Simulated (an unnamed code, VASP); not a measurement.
**WS2: VASP beside the unnamed code**

```
CELL_PARAMETERS angstrom
3.18031 -0.01590 0.00000
-1.60393 2.76218 0.00000
0.00000 0.00000 30.83257
ATOMIC_POSITIONS crystal
W 0.33395 0.66668 0.29190
S 0.66636 0.33333 0.34248
S 0.66636 0.33333 0.24132
```

Change from the starting cell: shear_xy strain -1.0%.

Alike in both runs: task single point; functional HSE06; k mesh 6 × 6 × 1; no spin polarisation.

|  | VASP | unnamed code |
| --- | --- | --- |
| version | VASP 6.6.1 | unnamed code |
| potentials or method | VASP PAW PBE potentials, release 64 (W_sv, S) | plane waves, PAW |
| plane-wave cutoff (eV) | 520 | 420 |
| occupations | gaussian, width 0.01 eV | fixed |
| valence electrons in the cell | 26 | 26 |

```csv
,VASP,unnamed code,unnamed code less VASP
gap on the k mesh at the Fermi level (eV),2.29,2.29,+0.003
rms of the force components (eV/Å),0.119,0.093,-0.0263
```

Atom by atom the forces differ by 0.026 eV/Å (rms over components). The unnamed code's warnings: stress exchange threshold loose, stress scf threshold loose.

Neither program's run includes spin-orbit coupling.

Run times:

- unnamed code: 179 s of wall time on 4 threads of an Arm Neoverse V2, started by `dft run input.yaml --threads 4 --pin off --max-ram 5529MiB --backend cpu --events-out ev --progress --plain --runs-dir out`.

Each time is that of a single run on a host shared with other jobs, which can slow it. A time includes anything else that the run computed. The unnamed code was a development build.
